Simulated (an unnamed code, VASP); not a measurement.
# Two plane-wave programs on Ir

```xyz
1
Lattice="0.0000 1.9061 1.9061 1.9061 0.0000 1.9061 1.9061 1.9061 0.0000" Properties=species:S:1:pos:R:3 pbc="T T T"
Ir    0.0000    0.0000    0.0000
```

Alike in both runs: task single point; functional LDA; k mesh 14 × 14 × 14; occupations fermi-dirac, width 0.2 eV; no spin polarisation.

```csv
,VASP,unnamed code
version,VASP 6.6.1,unnamed code
potentials or method,"VASP PAW LDA potentials, release 64 (Ir), cutoff 520 eV","plane waves (420 eV) with PAW, scalar-relativistic"
valence electrons in the cell,9,17
```

|  | VASP | unnamed code | unnamed code less VASP |
| --- | --- | --- | --- |
| pressure (GPa) | 3.6 | 0.9 | -2.62 |

LDA's correlation is that of Perdew and Zunger in VASP and of Perdew and Wang (1992) in the unnamed code. VASP's potentials hold 9 valence electrons a cell and the unnamed code's 17, so a difference there can come from the potentials and not from the codes.

Neither program's run includes spin-orbit coupling.

Time and hardware:

|  | VASP | unnamed code |
| --- | --- | --- |
| wall time | not given | 0.81 s |
| run on | 1 core | 2 threads |
| processor | Intel Xeon 6975P-C | Arm Neoverse V2 |
| launch command | `mpirun -np 1 vasp_std > vasp.out` | `dft run input.yaml --threads 2 --pin off --max-ram 5120MiB --backend cpu --events-out ev --progress --plain --runs-dir out` |

Each time is that of a single run on a shared host, so it is rough. A run may also have computed things that aren't shown. The unnamed code was a development build.
